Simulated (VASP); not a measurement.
# KCl (R-3m) in VASP: single point with HSE06

Aim: the single point of KCl with HSE06.

All numbers are computed with VASP 6.6.1; they aren't measurements. Logs are shortened: lines on timing, memory, paths and dates and some standing lists are left out, and cuts for length are marked.

## Step 1: The cell of the first run

It takes space group R-3m (No. 166, trigonal). Conventional cell: a = 4.596 Å, b = 4.596 Å, c = 10.501 Å, α = 90.00°, β = 90.00°, γ = 120.00°. K (site symmetry -3m) has 6 Cl at 3.18 Å within 4.2 Å. Cl (site symmetry -3m) has 6 K at 3.18 Å within 4.2 Å.

## Step 2: Single point, HSE06 (epitaxial 111 strain +3.4%)

Contents of POSCAR:

```
KCl
1.0
   -0.1457939927      3.1044067482      3.1044067482
    3.1044067482     -0.1457939927      3.1044067482
    3.1044067482      3.1044067482     -0.1457939927
K Cl
1 1
Direct
    0.0000000000      0.0000000000      0.0000000000
    0.5000000000      0.5000000000      0.5000000000
```

Contents of INCAR.step1:

```
SYSTEM = KCl
PREC     = Accurate       ! precision mode
ENCUT    = 520            ! plane-wave cutoff, eV
EDIFF    = 1E-5           ! SCF threshold, eV
ISMEAR   = 0              ! smearing method
SIGMA    = 0.01           ! smearing width, eV
LREAL    = .FALSE.        ! projectors in reciprocal space
LASPH    = .TRUE.         ! aspherical terms in the spheres
NELM     = 80             ! most SCF steps
ALGO     = Normal         ! electronic algorithm
ISIF     = 2              ! what is computed and relaxed
LWAVE    = .TRUE.         ! write WAVECAR
LCHARG   = .FALSE.        ! write CHGCAR
GGA      = PE             ! functional
NBANDS   = 15             ! bands
KPAR     = 2
```

Contents of INCAR.step2:

```
SYSTEM = KCl
PREC     = Accurate       ! precision mode
ENCUT    = 520            ! plane-wave cutoff, eV
EDIFF    = 1E-6           ! SCF threshold, eV
ISMEAR   = 0              ! smearing method
SIGMA    = 0.01           ! smearing width, eV
LREAL    = .FALSE.        ! projectors in reciprocal space
LASPH    = .TRUE.         ! aspherical terms in the spheres
NELM     = 80             ! most SCF steps
ALGO     = Normal         ! electronic algorithm
ISIF     = 2              ! what is computed and relaxed
LWAVE    = .FALSE.        ! write WAVECAR
LCHARG   = .FALSE.        ! write CHGCAR
GGA      = PE             ! functional
LHFCALC  = .TRUE.         ! exact exchange
HFSCREEN = 0.2079         ! screening, 1/A
PRECFOCK = Normal       
ISTART   = 1            
NBANDS   = 15             ! bands
KPAR     = 2
```

Contents of KPOINTS:

```
regular mesh
0
G
  6 6 6
  0 0 0
```

Potentials or basis: VASP PAW PBE potentials, release 64 (K_sv, Cl).

Command:

```
$ cat potpaw_PBE.64/K_sv/POTCAR potpaw_PBE.64/Cl/POTCAR > POTCAR
$ cp INCAR.step1 INCAR
$ mpirun -np 2 vasp_std > vasp.out
$ cp INCAR.step2 INCAR
$ mpirun -np 2 vasp_std > vasp.out
```

OUTCAR:

```text
SYSTEM = KCl
   PREC = Accurate
   ENCUT = 520
   EDIFF = 1E-6
   ISMEAR = 0
   LREAL = .FALSE.
   LASPH = .TRUE.
   NELM = 80
   ISIF = 2
   GGA = PE
   LHFCALC = .TRUE.
   HFSCREEN = 0.2079
   PRECFOCK = Normal
   ISTART = 1

 ion  position               nearest neighbor table
   1  0.000  0.000  0.000-   2 3.18   2 3.18   2 3.18   2 3.18   2 3.18   2 3.18
   2  0.500  0.500  0.500-   1 3.18   1 3.18   1 3.18   1 3.18   1 3.18   1 3.18

  LATTYP: Found a trigonal (rhomboedric) cell.
 ALAT       =     4.3927142412
 COS(alpha) =     0.4525373872

  Lattice vectors:

 A1 = (  -0.1457939927,   3.1044067482,   3.1044067482)
 A2 = (   3.1044067482,  -0.1457939927,   3.1044067482)
 A3 = (   3.1044067482,   3.1044067482,  -0.1457939927)

Analysis of symmetry for initial positions (statically):
=====================================================================
 Subroutine PRICEL returns:
 Original cell was already a primitive cell.

 Routine SETGRP: Setting up the symmetry group for a
 trigonal (rhombohedral) supercell.

 Subroutine GETGRP returns: Found 12 space group operations
 (whereof 12 operations were pure point group operations)
 out of a pool of 12 trial point group operations.

The static configuration has the point symmetry D_3d.

Analysis of symmetry for dynamics (positions and initial velocities):
=====================================================================
 Subroutine PRICEL returns:
 Original cell was already a primitive cell.

 Routine SETGRP: Setting up the symmetry group for a
 trigonal (rhombohedral) supercell.

 Subroutine GETGRP returns: Found 12 space group operations
 (whereof 12 operations were pure point group operations)
 out of a pool of 12 trial point group operations.

The dynamic configuration has the point symmetry D_3d.

 Subroutine INISYM returns: Found 12 space group operations
 (whereof 12 operations are pure point group operations),
 and found     1 'primitive' translations

----------------------------------------------------------------------------------------

                                     Primitive cell

  volume of cell :      64.0486

  direct lattice vectors                    reciprocal lattice vectors
    -0.145793993  3.104406748  3.104406748    -0.150137429  0.157535875  0.157535875
     3.104406748 -0.145793993  3.104406748     0.157535875 -0.150137429  0.157535875
     3.104406748  3.104406748 -0.145793993     0.157535875  0.157535875 -0.150137429

  length of vectors
     4.392714241  4.392714241  4.392714241     0.268656567  0.268656567  0.268656567

  position of ions in fractional coordinates (direct lattice)
     0.000000000  0.000000000  0.000000000
     0.500000000  0.500000000  0.500000000

  ion indices of the primitive-cell ions
   primitive index   ion index
                 1           1
                 2           2

----------------------------------------------------------------------------------------

 KPOINTS: regular mesh

Automatic generation of k-mesh.
 Grid dimensions read from file:
 generate k-points for:    6    6    6

 Generating k-lattice:

  Cartesian coordinates                     Fractional coordinates (reciprocal lattice)
    -0.025022905  0.026255979  0.026255979     0.166666667  0.000000000  0.000000000
     0.026255979 -0.025022905  0.026255979     0.000000000  0.166666667  0.000000000
     0.026255979  0.026255979 -0.025022905     0.000000000  0.000000000  0.166666667

  Length of vectors
     0.044776095  0.044776095  0.044776095

  Shift w.r.t. Gamma in fractional coordinates (k-lattice)
     0.000000000  0.000000000  0.000000000

 Subroutine IBZKPT returns following result:
 ===========================================

 Found     32 irreducible k-points:

 Following reciprocal coordinates:
            Coordinates               Weight
  0.000000  0.000000  0.000000      1.000000
  0.166667 -0.000000 -0.000000      6.000000
  0.333333  0.000000  0.000000      6.000000
  0.500000  0.000000  0.000000      3.000000
  0.166667  0.166667 -0.000000      6.000000
  0.333333  0.166667 -0.000000     12.000000
[... 16 lines left out ...]
  0.500000  0.500000  0.166667      6.000000
 -0.333333  0.500000  0.166667     12.000000
 [... further k-points ...]
   k-points           NKPTS =     32   k-points in BZ     NKDIM =    216   number of bands    NBANDS=     15
   number of dos      NEDOS =    301   number of ions     NIONS =      2
   total plane-waves  NPLWV =  46656
   dimension x,y,z NGX =    36 NGY =   36 NGZ =   36
   dimension x,y,z NGXF=    72 NGYF=   72 NGZF=   72
   ions per type =               1   1
   NGX,Y,Z   is equivalent  to a cutoff of  13.62, 13.62, 13.62 a.u.
   NGXF,Y,Z  is equivalent  to a cutoff of  27.25, 27.25, 27.25 a.u.
 SYSTEM =  KCl
   PREC   = accura    normal or accurate (medium, high low for compatibility)
   ISTART =      1    job   : 0-new  1-cont  2-samecut
   ICHARG =      0    charge: 1-file 2-atom 10-const
   ISPIN  =      1    spin polarized calculation?
   LNONCOLLINEAR =      F non collinear calculations
   LSORBIT =      F    spin-orbit coupling
   LASPH  =      T    aspherical Exc in radial PAW
   ENCUT  =  520.0 eV  38.22 Ry    6.18 a.u.   8.17  8.17  8.17*2*pi/ulx,y,z
   NELM   =     80;   NELMIN=  2; NELMDL=  0     # of ELM steps
   EDIFF  = 0.1E-05   stopping-criterion for ELM
   LREAL  =      F    real-space projection
   EDIFFG = 0.1E-04   stopping-criterion for IOM
   NSW    =      0    number of steps for IOM
   IBRION =     -1    ionic relax: 0-MD 1-quasi-New 2-CG
   NFREE  =      0    steps in history (QN), initial steepest desc. (CG)
   ISIF   =      2    stress and relaxation
   ISYM   =      3    0-nonsym 1-usesym 2-fastsym
   POTIM  = 0.5000    time-step for ionic-motion
   TEBEG  =    0.0;   TEEND  =   0.0 temperature during run
   PSTRESS=    0.0 pullay stress
   NELECT =      16.0000    total number of electrons
   NUPDOWN=      -1.0000    fix difference up-down
   EMIN   =  10.00;   EMAX   =-10.00  energy-range for DOS
   EFERMI =   0.00;   METHOD = LEGACY
   ISMEAR =     0;   SIGMA  =   0.01  broadening in eV -4-tet -1-fermi 0-gaus
   EFERMI_NEDOS =   21; number of points for ismear=-14 and -15
   IALGO  =     38    algorithm
   IMIX   =      1    mixing-type and parameters
     AMIX     =   0.40;   BMIX     =  1.00
     AMIX_MAG =   1.60;   BMIX_MAG =  1.00
  volume/ion in A,a.u.               =      32.02       216.11
  Fermi-wavevector in a.u.,A,eV,Ry     =   1.031047  1.948396 14.463776  1.063058
  Thomas-Fermi vector in A             =   2.165175
   LORBIT       =      0    0 simple, 1 ext, 2 COOP (PROOUT), +10 PAW based schemes
   GGA     = PE    functional components
   LHFCALC =     T    Hartree Fock is set to
   PRECFOCK=normal    Normal, Fast or Accurate (Low or Medium for compatibility)
   ENCUT4O =  -1.0   cutoff for four orbital integrals eV
   NKREDX  =     1    reduce k-point grid by
   NKREDY  =     1    reduce k-point grid by
   NKREDZ  =     1    reduce k-point grid by
   AEXX    =    0.2500 exact exchange contribution
   HFSCREEN=    0.2079 screening length (either q_TF or 0.3 A-1)
   HFSCREENC=   0.2079 screening length for correlation (either q_TF or 0.3 A-1)
   ENCUTFOCK=  -1.0 apply spherical cutoff to Coloumb kernel
   IVDW    =     0    specifies the selected vdW correction
   LEPSILON=     F    determine dielectric tensor
   LRPA    =     F    only Hartree local field effects (RPA)
 non-spin polarized calculation
 Gauss-broadening in eV      SIGMA  =   0.01
  energy-cutoff  :      520.00
  volume of cell :       64.05
 maximum number of plane-waves:      1744
 NGX is ok and might be reduce to    36

 number of electron      15.9999999 magnetization

 Free energy of the ion-electron system (eV)
  ---------------------------------------------------
  ext. energy  EPLUGINS =         0.00000000
  ---------------------------------------------------
  free energy    TOTEN  =        -7.86036032 eV

  energy without entropy =       -7.86036032  energy(sigma->0) =       -7.86036032

 E-fermi :  -2.7525     XC(G=0):  -6.2213

 val. band max:       -2.8426096614   @ k =   0.0000   0.0000   0.0000
 cond. band min:       3.4494271986   @ k =   0.0000   0.0000   0.0000
 fundamental gap:      6.2920368600
 Fermi energy:        -2.7524947718

 k-point     1 :       0.0000    0.0000    0.0000
  band No.  band energies     occupation
      1     -32.2807      2.00000
      2     -16.1578      2.00000
      3     -14.3903      2.00000
      4     -14.3856      2.00000
      5     -14.3856      2.00000
      6      -2.9629      2.00000
      7      -2.9629      2.00000
      8      -2.8426      2.00000
      9       3.4494      0.00000
     10       6.7526      0.00000
     11       6.7526      0.00000
     12       7.4084      0.00000
     13       7.9759      0.00000
     14       7.9759      0.00000
     15      11.2149      0.00000

 k-point     2 :       0.1667   -0.0000   -0.0000
  band No.  band energies     occupation
      1     -32.2785      2.00000
      2     -16.1991      2.00000
      3     -14.3930      2.00000
      4     -14.3854      2.00000
      5     -14.3280      2.00000
      6      -3.2488      2.00000
      7      -3.0395      2.00000
      8      -2.9303      2.00000
      9       4.0644      0.00000
     10       6.6392      0.00000
     11       7.0947      0.00000
     12       7.6862      0.00000
     13       8.3220      0.00000
     14       8.3653      0.00000
     15      12.1757      0.00000
[... 365 lines left out ...]
      3     -14.4713      2.00000
      4     -14.4308      2.00000
      5     -14.3942      2.00000
      6      -3.6286      2.00000
      7      -3.2508      2.00000
      8      -3.2454      2.00000
      9       5.4013      0.00000
     10       6.7828      0.00000
     11       8.2927      0.00000
     12       9.1545      0.00000
     13       9.2982      0.00000
     14      10.2815      0.00000
     15      10.6774      0.00000

 k-point    24 :      -0.3333    0.5000    0.1667
  band No.  band energies     occupation
      1     -32.2681      2.00000
      2     -16.1114      2.00000
      3     -14.5048      2.00000
      4     -14.4533      2.00000
      5     -14.3418      2.00000
      6      -3.5212      2.00000
      7      -3.3687      2.00000
      8      -3.2697      2.00000
      9       5.6966      0.00000
     10       7.3389      0.00000
     11       7.4884      0.00000
     12       8.7800      0.00000
     13       9.6795      0.00000
     14      10.6301      0.00000
     15      10.9760      0.00000

 [... further k-points ...]

------------------------ aborting loop because EDIFF is reached ----------------------------------------

  FORCE on cell =-STRESS in cart. coord.  units (eV):
  Direction    XX          YY          ZZ          XY          YZ          ZX
  --------------------------------------------------------------------------------------
  -------------------------------------------------------------------------------------
  Total       -0.0266162     -0.0266162     -0.0266162      0.1089162      0.1089162      0.1089162
  in kB       -0.6658043     -0.6658043     -0.6658043      2.7245442      2.7245442      2.7245442
  external PRESSURE =      -0.6658043 kB  Pullay stress =       0.0000000 kB

 VOLUME and BASIS-vectors are now :
 -----------------------------------------------------------------------------
  energy-cutoff  :      520.00
  volume of cell :       64.05
      direct lattice vectors                 reciprocal lattice vectors
    -0.145793993  3.104406748  3.104406748    -0.150137429  0.157535875  0.157535875
     3.104406748 -0.145793993  3.104406748     0.157535875 -0.150137429  0.157535875
     3.104406748  3.104406748 -0.145793993     0.157535875  0.157535875 -0.150137429

 POSITION                                       TOTAL-FORCE (eV/Angst)
 -----------------------------------------------------------------------------------
      0.00000      0.00000      0.00000        -0.000000      0.000000     -0.000000
      3.03151      3.03151      3.03151         0.000000     -0.000000      0.000000
 -----------------------------------------------------------------------------------
    total drift:                               -0.000000     -0.000000     -0.000000

  FREE ENERGIE OF THE ION-ELECTRON SYSTEM (eV)
  ---------------------------------------------------
  free  energy   TOTEN  =        -7.8603603239 eV

  energy  without entropy=       -7.8603603239  energy(sigma->0) =       -7.86036032
```

It took 56 min on 2 MPI ranks of Intel Xeon Platinum 8259CL at 2.50GHz (Skylake/Cascade Lake), shared host; peak memory 0.34 GiB.

Results:

- Free energy: -7.8604 eV
- Pressure: -0.1 GPa
- Band gap on the k mesh: 6.29 eV

Levels at points of the mesh, in eV from the valence-band top:
| k point | band 6 | band 7 | band 8 | band 9 | band 10 | band 11 |
| --- | --- | --- | --- | --- | --- | --- |
| (0.00, 0.00, 0.00) | -0.12 | -0.12 | 0.00 | 6.29 | 9.60 | 9.60 |
| (0.50, 0.00, 0.00) | -1.14 | -0.42 | -0.30 | 8.72 | 9.77 | 11.79 |
| (0.50, 0.50, 0.00) | -0.77 | -0.38 | -0.25 | 7.82 | 9.58 | 11.22 |
| (0.50, 0.50, 0.50) | -1.12 | -0.49 | -0.49 | 8.72 | 10.10 | 12.26 |

Caveat: the cell differs from its parent crystal (epitaxial 111 strain +3.4%); the PAW data sets were made with another functional, which shifts forces and pressure a little.
